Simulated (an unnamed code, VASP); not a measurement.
## Two plane-wave programs on K

```
CELL_PARAMETERS angstrom
-2.52419 2.52419 2.52419
2.52419 -2.52419 2.52419
2.52419 2.52419 -2.52419
ATOMIC_POSITIONS crystal
K 0.00000 0.00000 0.00000
```

Alike in both runs: task single point; functional LDA; k mesh 9 × 9 × 9; occupations gaussian, width 1 eV; no spin polarisation.

|  | VASP | unnamed code |
| --- | --- | --- |
| version | VASP 6.6.1 | unnamed code |
| potentials or method | VASP PAW LDA potentials, release 64 (K_sv), cutoff 520 eV | plane waves (420 eV) with PAW, scalar-relativistic |
| valence electrons in the cell | 9 | 9 |

```csv
,VASP,unnamed code,unnamed code less VASP
pressure (GPa),0.1,0.1,+0.02
```

LDA's correlation is that of Perdew and Zunger in VASP and of Perdew and Wang (1992) in the unnamed code.

Cost of the runs:

|  | VASP | unnamed code |
| --- | --- | --- |
| wall time | not given | 0.49 s |
| run on | 1 core | 2 threads |
| processor | Intel Xeon 8259CL | Arm Neoverse V2 |
| launch command | `mpirun -np 1 vasp_std > vasp.out` | `dft run input.yaml --threads 2 --pin off --max-ram 5120MiB --backend cpu --events-out ev --progress --plain --runs-dir out` |

Each time is that of a single run on a host shared with other jobs, which can slow it. A time includes anything else that the run computed. The unnamed code was a development build.
